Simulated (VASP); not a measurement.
Input of a VASP 6.6.1 run:

The input INCAR:

```
SYSTEM = InCo3Sn2
PREC = Accurate
ENCUT = 600
EDIFF = 1E-6
ISMEAR = 0
SIGMA = 0.1
LREAL = .False.
LASPH = .True.
NELM = 120
ALGO = Normal
ISIF = 2
LWAVE = .False.
LCHARG = .False.
GGA = PS
NBANDS = 80
GGA_COMPAT = .False.
```

File KPOINTS:

```
regular mesh
0
Gamma
  6 6 2
  0 0 0
```

The input POSCAR:

```
InCo3Sn2
1.0
    2.6296752800     -4.5547311900      0.0000000000
   -5.2593505600      0.0000000000      0.0000000000
    0.0000000000      0.0000000000     -8.3964307200
Co In Sn
6 2 4
Direct
    0.5000000000      0.0000000000      0.5000000000
    0.5000000000      0.0000000000      0.0000000000
    0.5000000000      0.5000000000      0.5000000000
    0.5000000000      0.5000000000      0.0000000000
    0.0000000000      0.5000000000      0.5000000000
    0.0000000000      0.5000000000      0.0000000000
    0.6666666700      0.3333333300      0.2500000000
    0.0000000000      0.0000000000      0.5000000000
    0.6666666700      0.3333333300      0.7500000000
    0.3333333300      0.6666666700      0.2500000000
    0.3333333300      0.6666666700      0.7500000000
    0.0000000000      0.0000000000      0.0000000000
```

Potentials or basis: VASP PAW PBE potentials, release 64 (Co, In_d, Sn_d).

Run with:

```bash
$ cat potpaw_PBE.64/Co/POTCAR potpaw_PBE.64/In_d/POTCAR potpaw_PBE.64/Sn_d/POTCAR > POTCAR
$ mpirun -np 1 vasp_std > vasp.out
```

What does it give for the largest force?

0.255 eV/Å.

What does it give for the band gap on the k mesh?

Zero (bands 68 and 69 overlap by 0.40 eV).

What does it give for the pressure?

-2.6 GPa.

Forces in eV/Å, atoms in the order of the input:
```
Co   0.043  0.025 -0.246
Co   0.056  0.032  0.246
Co  -0.043  0.025 -0.246
Co  -0.056  0.032  0.246
Co   0.000 -0.050 -0.246
Co   0.000 -0.065  0.246
In   0.000  0.000 -0.122
In   0.000  0.000  0.084
Sn   0.000  0.000  0.175
Sn   0.000  0.000 -0.177
Sn   0.000  0.000  0.157
Sn   0.000  0.000 -0.117
```

Caveat: the k points lie up to 0.37 Å⁻¹ apart; the PAW data sets were made with another functional, which shifts forces and pressure a little; spin-orbit coupling is left out, which moves the levels of the heavy elements; the run has no spin polarisation. Spin polarisation is off, so any magnetic state and its effect on volume and gap are missing.

Run time: the PBEsol single point behind this (12 atoms in its input) needed 9.2 min of wall time on one MPI rank of virtual AMD Turin. The host was shared, so the time is rough.
